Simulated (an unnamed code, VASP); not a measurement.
**Ga: VASP beside the unnamed code**

```xyz
4
Lattice="3.0153 0.0000 0.0000 -1.5076 2.6113 0.0000 0.0000 0.0000 9.4181" Properties=species:S:1:pos:R:3 pbc="T T T"
Ga   -1.5076    2.6113    9.4181
Ga   -1.5076    2.6113    4.7091
Ga    0.0000    1.7409    2.3545
Ga    1.5076    0.8704    7.0636
```

Alike in both runs: task single point; functional LDA; k mesh 14 × 14 × 4; occupations fermi-dirac, width 0.1 eV; no spin polarisation.

```csv
,VASP,unnamed code
version,VASP 6.6.1,unnamed code
potentials or method,"VASP PAW LDA potentials, release 64 (Ga_d)","plane waves (420 eV) with PAW, scalar-relativistic"
plane-wave cutoff (eV),520,420
valence electrons in the cell,52,52
```

|  | VASP | unnamed code | unnamed code less VASP |
| --- | --- | --- | --- |
| pressure (GPa) | -3.9 | -4.0 | -0.10 |
| traceless stress, the component that is largest in VASP (GPa) | -0.23 | -0.25 | -0.019 |

The unnamed code warns that its potentials were made for another functional, while VASP's fit it. LDA's correlation is that of Perdew and Zunger in VASP and of Perdew and Wang (1992) in the unnamed code.

Time and hardware:

|  | VASP | unnamed code |
| --- | --- | --- |
| wall time | not given | 5.2 s |
| run on | 1 core | 2 threads |
| processor | Intel Xeon 6975P-C (Granite Rapids) | Arm Neoverse V2 |
| launch command | `mpirun -np 1 vasp_std > vasp.out` | not recorded |

Each run was timed once on a shared host, so it is rough. A run may also have computed things that aren't shown. The unnamed code was a development build. These times show the scale of the cost.
